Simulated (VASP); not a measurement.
Input of a VASP 6.6.1 run:

The input INCAR:

```
PREC = Accurate
ENCUT = 520
EDIFF = 1E-6
ISMEAR = -1
SIGMA = 0.05
LREAL = False
LASPH = True
NELM = 100
ALGO = Normal
ISIF = 2
LWAVE = False
LCHARG = False
GGA = CA
NBANDS = 30
```

The input KPOINTS:

```
Automatic mesh
0
Gamma
  10 5 9
```

The input POSCAR:

```
ZnNi
1.0
    2.7541809100      0.0000000000      0.0000000000
    0.0000000000      5.5083618300      0.0000000000
    0.0000000000      0.0000000000      3.2140000000
Zn Ni
2 2
Direct
    0.5000000000      0.2500000000      0.5000000000
    0.5000000000      0.7500000000      0.5000000000
    0.0000000000      0.0000000000      0.0000000000
    0.0000000000      0.5000000000      0.0000000000
```

Potentials or basis: VASP PAW LDA potentials, release 64 (Zn, Ni).

Run with:

```console
$ cat potpaw_LDA.64/Zn/POTCAR potpaw_LDA.64/Ni/POTCAR > POTCAR
$ mpirun -np 1 vasp_std > vasp.out
```

Task: Predict the band gap on the k mesh.

Result: Zero (bands 22 and 23 overlap by 1.60 eV).

Task: Estimate the pressure.

Result: -14.1 GPa.

Stress tensor (GPa, compression positive):
```
-14.71   0.00   0.00
  0.00 -14.71   0.00
  0.00   0.00 -12.93
```

Caveat: the cell stands under tension. Spin polarisation is off, so any magnetic state and its effect on volume and gap are missing.

Run time: the LDA single point behind this (4 atoms in its input) took 53 s (wall time) on one MPI rank of AMD EPYC 9R45 (Zen 5). The host was shared with other jobs.
